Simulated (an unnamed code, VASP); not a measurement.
## Two plane-wave programs on LiNbO3

```xyz
10
Lattice="2.5684 1.4828 4.6289 -2.5684 1.4828 4.6289 0.0000 -2.9657 4.6289" Properties=species:S:1:pos:R:3 pbc="T T T"
Li    0.0000    0.0000    9.7965
Li    0.0000    0.0000    2.8531
Nb    0.0000    0.0000   13.7124
Nb    0.0000    0.0000    6.7690
O     1.5713   -0.1531    8.2097
O    -0.6531    1.4373    8.2097
O    -0.9182   -1.2843    8.2097
O     0.9971    1.3298    5.8952
O     0.6531   -1.5284    5.8952
O    -1.6502    0.1986    5.8952
```

Alike in both runs: functional r2SCAN; k mesh 6 × 6 × 6; occupations gaussian, width 0.02 eV; no spin polarisation.

The unnamed code relaxed the structure, and its values are those at the end. VASP's run is a single point on that final structure, the one shown.

|  | VASP | unnamed code |
| --- | --- | --- |
| version | VASP 6.6.1 | unnamed code |
| potentials or method | VASP PAW PBE potentials, release 64 (Li_sv, Nb_sv, O) | scalar-relativistic, plane waves, PAW |
| plane-wave cutoff (eV) | 520 | 500 |
| valence electrons in the cell | 68 | 68 |

VASP gave:

```
gap on the k mesh at the Fermi level (eV) : 4.04
least direct gap on the mesh (eV)         : 4.08
rms of the force components (eV/Å)        : 0.020
```

**Question.** Which values does the unnamed code return?

**Answer.** gap on the k mesh at the Fermi level (eV): 4.05; least direct gap on the mesh (eV): 4.09; rms of the force components (eV/Å): 0.000.

VASP's potentials were made for PBE, not for r2SCAN. With one functional, cell and mesh, what is left measures potentials, basis and numerics.

Noted on VASP's run: the cutoff is under 1.25 times that of the potentials, so the pressure is a little rough.

How long it took:

- unnamed code: 25 s of wall time on 8 threads of an Intel Xeon Platinum 8488C (Sapphire Rapids), started by `dft run input.yaml --threads 8 --pin off --max-ram 24576MiB --backend cpu --events-out ev --progress --plain --runs-dir out`.

Each time is that of a single run on a shared host, so it is rough. The unnamed code's time covers its whole relaxation, of 8 steps. The unnamed code was a development build. These times show the scale of the cost.
